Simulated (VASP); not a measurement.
## HfS2: single point with PBE+D3(BJ)

The system is HfS2, a slab with vacuum.

```xyz
3
Lattice="3.6184 0.0000 0.0000 -1.8092 3.1337 0.0000 0.0000 0.0000 23.3222" Properties=species:S:1:pos:R:3 pbc="T T T"
Hf    0.0000    0.0000    5.9555
S     0.0000    2.0891    7.4111
S     1.8092    1.0446    4.5000
```

| Item | Value |
| --- | --- |
| Program | VASP 6.6.1 |
| Task | single point |
| Functional | PBE |
| Dispersion | D3(BJ) |
| Potentials or basis | VASP PAW PBE potentials, release 64 (Hf_pv, S) |
| Cutoff | 400 eV |
| k mesh | 9 × 9 × 1 |
| Occupations | gaussian, width 0.05 eV |
| Spin | no spin polarisation |

```
Largest force              : 0.067 eV/Å
Band gap on the k mesh     : 1.25 eV (least direct gap 2.08 eV)
Dispersion energy per atom : -0.229 eV
```

Forces in eV/Å, atoms in the order of the input:
```
Hf   0.000  0.000  0.000
S    0.000  0.000 -0.067
S    0.000  0.000  0.067
```

Levels at points of the mesh, in eV from the valence-band top:
```csv
k point,band 9,band 10,band 11,band 12,band 13,band 14
"(0.00, 0.00, 0.00)",-0.93,0.00,0.00,2.08,2.08,2.77
```

It took 60 s on 1 thread of Intel Xeon 8481C, on a shared host, peak memory 0.28 GiB.

Caveat: spin-orbit coupling is left out, which moves the levels of the heavy elements.
